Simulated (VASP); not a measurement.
Set up this calculation in VASP 6.6.1, as the native input.

```
Task                    : density of states
Functional              : PBEsol
Potentials or basis     : VASP PAW PBE potentials, release 64 (V_sv, N)
Cutoff                  : 520 eV
k mesh                  : 17 × 17 × 17
Occupations             : fermi-dirac, width 0.1 eV
Spin                    : no spin polarisation
Dipole correction       : no
k mesh for the DOS      : 26 × 26 × 26
Occupations for the DOS : tetrahedron
Further INCAR settings  : ALGO = Normal; EDIFF = 1e-06
```

VN (rocksalt type):

```
V N
1.0
     0.00000    2.03721    2.03721
     2.03721    0.00000    2.03721
     2.03721    2.03721    0.00000
V N
1 1
Direct
  0.00000 0.00000 0.00000
  0.50000 0.50000 0.50000
```

These files were run (other wordings do the same):

POSCAR

```
VN
1.0
    0.0000000000      2.0372070951      2.0372070951
    2.0372070951      0.0000000000      2.0372070951
    2.0372070951      2.0372070951      0.0000000000
V N
1 1
Direct
    0.0000000000      0.0000000000      0.0000000000
    0.5000000000      0.5000000000      0.5000000000
```

INCAR.step1

```
SYSTEM = VN
PREC     = Accurate       ! precision mode
ENCUT    = 520            ! plane-wave cutoff, eV
EDIFF    = 1E-6           ! SCF threshold, eV
ISMEAR   = -1             ! smearing method
SIGMA    = 0.1            ! smearing width, eV
LREAL    = .FALSE.        ! projectors in reciprocal space
LASPH    = .TRUE.         ! aspherical terms in the spheres
NELM     = 120            ! most SCF steps
ALGO     = Normal         ! electronic algorithm
ISIF     = 2              ! what is computed and relaxed
LWAVE    = .FALSE.        ! write WAVECAR
LCHARG   = .TRUE.         ! write CHGCAR
LMAXMIX  = 4              ! l up to which the mixer works
GGA      = PS             ! functional
NBANDS   = 16             ! bands
GGA_COMPAT= .FALSE.      
NEDOS    = 2001           ! points of the DOS
LORBIT   = 11             ! projections on sites
```

KPOINTS.step1

```
regular mesh
0
G
  17 17 17
  0 0 0
```

INCAR.step2

```
SYSTEM = VN
PREC     = Accurate       ! precision mode
ENCUT    = 520            ! plane-wave cutoff, eV
EDIFF    = 1E-6           ! SCF threshold, eV
ISMEAR   = -5             ! smearing method
SIGMA    = 0.1            ! smearing width, eV
LREAL    = .FALSE.        ! projectors in reciprocal space
LASPH    = .TRUE.         ! aspherical terms in the spheres
NELM     = 120            ! most SCF steps
ALGO     = Normal         ! electronic algorithm
ISIF     = 2              ! what is computed and relaxed
LWAVE    = .FALSE.        ! write WAVECAR
LCHARG   = .FALSE.        ! write CHGCAR
LMAXMIX  = 4              ! l up to which the mixer works
GGA      = PS             ! functional
LORBIT   = 11             ! projections on sites
NEDOS    = 2001           ! points of the DOS
ICHARG   = 11             ! starting density
GGA_COMPAT= .FALSE.
```

KPOINTS.step2

```
regular mesh
0
G
  26 26 26
  0 0 0
```

Potentials or basis: VASP PAW PBE potentials, release 64 (V_sv, N).

Launch:

```sh
$ cat potpaw_PBE.64/V_sv/POTCAR potpaw_PBE.64/N/POTCAR > POTCAR
$ cp INCAR.step1 INCAR
$ cp KPOINTS.step1 KPOINTS
$ mpirun -np 1 vasp_std > vasp.out
$ cp INCAR.step2 INCAR
$ cp KPOINTS.step2 KPOINTS
$ mpirun -np 1 vasp_std > vasp.out
```

It gave:

```json
{
 "Valence electrons inside the program's atomic spheres": "V 11.76; N 3.76"
}
```

Caveat: the bands computed are all filled at some k points, so no gap is given; the run has no spin polarisation.

It took 67 s on 1 thread of Intel(R) Xeon(R) Platinum 8259CL CPU @ 2.50GHz (Skylake/Cascade Lake) (shared host), peak memory 0.24 GiB.
